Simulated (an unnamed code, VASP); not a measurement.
# Ga4As3P in VASP and in the unnamed code

Contents of INCAR:

```
SYSTEM = Ga4As3P
ALGO = Normal
EDIFF = 1E-6
ENCUT = 520
GGA = PE
ISIF = 2
ISMEAR = 0
LASPH = .TRUE.
LCHARG = .FALSE.
LREAL = .FALSE.
LWAVE = .FALSE.
NBANDS = 46
NELM = 80
PREC = Accurate
SIGMA = 0.01
```

The input KPOINTS:

```
k-points
0
G
  6 6 6
  0 0 0
```

Contents of POSCAR:

```
Ga4As3P
1.0
   -2.8131374008      2.8131374008      5.6250477983
    2.8131374008     -2.8131374008      5.6250477983
    2.8131374008      2.8131374008     -5.6250477983
P Ga As
1 4 3
Direct
    0.0000000000      0.0000000000      0.0000000000
    0.6338754881      0.6338754881      0.5131786185
    0.8793031304      0.3661245119      0.0000000000
    0.1206968696      0.1206968696      0.4868213815
    0.3661245119      0.8793031304      0.0000000000
    0.2500000000      0.7500000000      0.5000000000
    0.5000000000      0.5000000000      0.0000000000
    0.7500000000      0.2500000000      0.5000000000
```

Input for the unnamed code:

```yaml
crystal:
  lattice:
    - [-2.8131374008, 2.8131374008, 5.6250477983]
    - [2.8131374008, -2.8131374008, 5.6250477983]
    - [2.8131374008, 2.8131374008, -5.6250477983]
  atoms:
    - { symbol: P, position: [0.0, 0.0, 0.0] }
    - { symbol: Ga, position: [0.6338754881, 0.6338754881, 0.5131786185] }
    - { symbol: As, position: [0.25, 0.75, 0.5] }
    - { symbol: Ga, position: [0.8793031304, 0.3661245119, 0.0] }
    - { symbol: As, position: [0.5, 0.5, 0.0] }
    - { symbol: Ga, position: [0.1206968696, 0.1206968696, 0.4868213815] }
    - { symbol: As, position: [0.75, 0.25, 0.5] }
    - { symbol: Ga, position: [0.3661245119, 0.8793031304, 0.0] }
kpoints:
  mp_grid: { grid: [6, 6, 6] }
hamiltonian:
  xc: pbe
scf:
  occupations: { method: fixed }
  n_extra_bands: 6
output:
  forces: true
  stress: true
  eigenvalues: true
```

Alike in both runs: task single point; functional PBE; k mesh 6 × 6 × 6; no spin polarisation.

|  | VASP | unnamed code |
| --- | --- | --- |
| version | VASP 6.6.1 | unnamed code |
| potentials or method | VASP PAW PBE potentials, release 64 (P, Ga_d, As) | plane waves, PAW |
| plane-wave cutoff (eV) | 520 | 420 |
| occupations | gaussian, width 0.01 eV | fixed |
| valence electrons in the cell | 72 | 102 |

|  | VASP | unnamed code | unnamed code less VASP |
| --- | --- | --- | --- |
| gap on the k mesh at the Fermi level (eV) | 0.73 | 0.73 | -0.002 |
| pressure (GPa) | 2.3 | 2.1 | -0.18 |
| rms of the force components (eV/Å) | 0.008 | 0.002 | -0.0058 |

VASP's potentials hold 72 valence electrons a cell and the unnamed code's 102, so a difference there can come from the potentials and not from the codes.

Cost of the runs:

- unnamed code: 14 s of wall time on 2 threads of an Arm Neoverse V2, started by `dft run input.yaml --threads 2 --pin off --max-ram 3686MiB --backend cpu --events-out ev --progress --plain --runs-dir out`.

Each run was timed once on a host shared with other jobs, which can slow it. A run may also have computed things that aren't shown. The unnamed code was a development build.
